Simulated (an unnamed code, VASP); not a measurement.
BaCu3Ge: VASP beside the unnamed code

Contents of INCAR:

```
SYSTEM = BaCu3Ge
ALGO     = Fast           ! electronic algorithm
EDIFF    = 1E-6           ! SCF threshold, eV
EDIFFG   = -0.01          ! ionic threshold
ENCUT    = 600            ! plane-wave cutoff, eV
GGA      = PE             ! functional
IBRION   = 2              ! ionic algorithm
ISIF     = 3              ! what is computed and relaxed
ISMEAR   = 0              ! smearing method
LASPH    = .True.         ! aspherical terms in the spheres
LCHARG   = .False.        ! write CHGCAR
LREAL    = .False.        ! projectors in reciprocal space
LWAVE    = .False.        ! write WAVECAR
NELM     = 60             ! most SCF steps
NSW      = 100            ! ionic steps
PREC     = Accurate       ! precision mode
SIGMA    = 0.1            ! smearing width, eV
```

Contents of KPOINTS:

```
k-points
0
Gamma
  8 8 8
  0 0 0
```

The input POSCAR:

```
BaCu3Ge
1.0
    4.7544089618      0.0000000000      0.0000000000
    0.0000000000      4.7544089618      0.0000000000
    0.0000000000      0.0000000000      4.7544089618
Ba Cu Ge
1 3 1
Direct
    0.0000000000      0.0000000000      0.0000000000
    0.0000000000      0.5000000000      0.5000000000
    0.5000000000      0.0000000000      0.5000000000
    0.5000000000      0.5000000000      0.0000000000
    0.5000000000      0.5000000000      0.5000000000
```

Input for the unnamed code:

```yaml
crystal:
  lattice:
    - [4.7544089618, 0.0, 0.0]
    - [0.0, 4.7544089618, 0.0]
    - [0.0, 0.0, 4.7544089618]
  atoms:
    - { symbol: Ba, position: [0.0, 0.0, 0.0] }
    - { symbol: Cu, position: [0.0, 0.5, 0.5] }
    - { symbol: Cu, position: [0.5, 0.0, 0.5] }
    - { symbol: Cu, position: [0.5, 0.5, 0.0] }
    - { symbol: Ge, position: [0.5, 0.5, 0.5] }
basis:
  ecutwfc: 420
kpoints:
  mp_grid: { grid: [8, 8, 8] }
hamiltonian:
  xc: pbe
scf:
  occupations: { method: gaussian, width: 0.1 }
output:
  forces: true
  stress: true
  eigenvalues: true
relax:
  adjacent_minimum: "off"
  f_tol: 0.01
  max_steps: 80
  cell: { stress_tol: 0.05 }
```

Alike in both runs: task relaxation of cell and atoms; functional PBE; k mesh 8 × 8 × 8; occupations gaussian, width 0.1 eV; no spin polarisation.

|  | VASP | unnamed code |
| --- | --- | --- |
| version | VASP 6.6.1 | unnamed code |
| potentials or method | VASP PAW PBE potentials, release 64 (Ba_sv, Cu, Ge_d) | scalar-relativistic, plane waves, PAW |
| plane-wave cutoff (eV) | 600 | 420 |
| valence electrons in the cell | 57 | 81 |

The unnamed code gave:

```
gap on the k mesh at the Fermi level, each at its own relaxed structure (eV)  : none
relaxed volume (Å³/atom)                                                      : 21.65
relaxed length of the cell vector where the two differ most in proportion (Å) : 4.766
```

Q: What did VASP give for the same quantities?

A: gap on the k mesh at the Fermi level, each at its own relaxed structure (eV): none; relaxed volume (Å³/atom): 21.82; relaxed length of the cell vector where the two differ most in proportion (Å): 4.778.

A gap of «none» marks a metal or a gap that the smearing closes. VASP's potentials hold 57 valence electrons a cell and the unnamed code's 81, so a difference there can come from the potentials and not from the codes.

Neither program's run includes spin-orbit coupling.

How long it took:

- unnamed code: 50 s of wall time on 1 thread of an Arm Neoverse V1, started by `dft run input.yaml --threads 1 --pin off --max-ram 2560MiB --backend cpu --events-out ev --progress --plain --runs-dir out`.

Each run was timed once on a shared host, so it is rough. The unnamed code's time covers its whole relaxation, of 4 steps. The unnamed code was a development build.
